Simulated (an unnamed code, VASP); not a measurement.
**Two plane-wave programs on YCuBP**

INCAR

```
  PREC = Accurate
  ENCUT = 600
  EDIFF = 1E-6
  ISMEAR = 0
  SIGMA = 0.1
  LREAL = F
  LASPH = T
  NELM = 100
  ALGO = Normal
  ISIF = 3
  LWAVE = F
  LCHARG = F
  GGA = PE
  IBRION = 2
  NSW = 90
  EDIFFG = -0.04
```

The input KPOINTS:

```
Automatic mesh
0
Gamma
  4 4 4
```

Contents of POSCAR:

```
YCuBP
1.0
    4.0963511900      0.0000000000      0.0000000000
    0.0000000000      4.0963511900      0.0000000000
    0.0000000000      0.0000000000      4.7242797100
Y Cu B P
1 1 1 1
Direct
    0.0000000000      0.0000000000      0.5000000000
    0.0000000000      0.0000000000      0.0000000000
    0.5000000000      0.5000000000      0.0000000000
    0.5000000000      0.5000000000      0.5000000000
```

Input for the unnamed code:

```yaml
crystal:
  lattice:
    - [4.09635119, 0.0, 0.0]
    - [0.0, 4.09635119, 0.0]
    - [0.0, 0.0, 4.72427971]
  atoms:
    - { symbol: "Y", position: [0.0, 0.0, 0.5] }
    - { symbol: Cu, position: [0.0, 0.0, 0.0] }
    - { symbol: B, position: [0.5, 0.5, 0.0] }
    - { symbol: P, position: [0.5, 0.5, 0.5] }
basis:
  ecutwfc: 420
kpoints:
  mp_grid: { grid: [4, 4, 4] }
hamiltonian:
  xc: pbe
scf:
  occupations: { method: gaussian, width: 0.1 }
  lower_state_search: "off"
output:
  forces: true
  stress: true
  eigenvalues: true
relax:
  adjacent_minimum: "off"
  f_tol: 0.04
  max_steps: 70
  cell: { stress_tol: 0.4 }
```

Alike in both runs: task relaxation of cell and atoms; functional PBE; k mesh 4 × 4 × 4; occupations gaussian, width 0.1 eV; no spin polarisation.

|  | VASP | unnamed code |
| --- | --- | --- |
| version | VASP 6.6.1 | unnamed code |
| potentials or method | VASP PAW PBE potentials, release 64 (Y_sv, Cu, B, P) | scalar-relativistic, plane waves, PAW |
| plane-wave cutoff (eV) | 600 | 420 |
| valence electrons in the cell | 30 | 38 |

VASP gave:

```
gap on the k mesh at the Fermi level, each at its own relaxed structure (eV)  : none
relaxed volume (Å³/atom)                                                      : 18.33
relaxed length of the cell vector where the two differ most in proportion (Å) : 5.210
```

Question: Estimate the unnamed code's values.

Answer: gap on the k mesh at the Fermi level, each at its own relaxed structure (eV): none; relaxed volume (Å³/atom): 18.36; relaxed length of the cell vector where the two differ most in proportion (Å): 5.193.

A gap of «none» marks a metal or a gap that the smearing closes. VASP's potentials hold 30 valence electrons a cell and the unnamed code's 38, so a difference there can come from the potentials and not from the codes.

The k mesh is coarse, so the values compare programs but aren't converged.

Cost of the runs:

- unnamed code: 19 s of wall time on 1 thread of an Arm Neoverse V1, started by `dft run input.yaml --threads 1 --pin off --max-ram 2048MiB --backend cpu --events-out ev --progress --plain --runs-dir out`.

Each time is that of a single run on a shared host, so it is rough. The unnamed code's time covers its whole relaxation, of 6 steps. The unnamed code was a development build. These times show the scale of the cost.
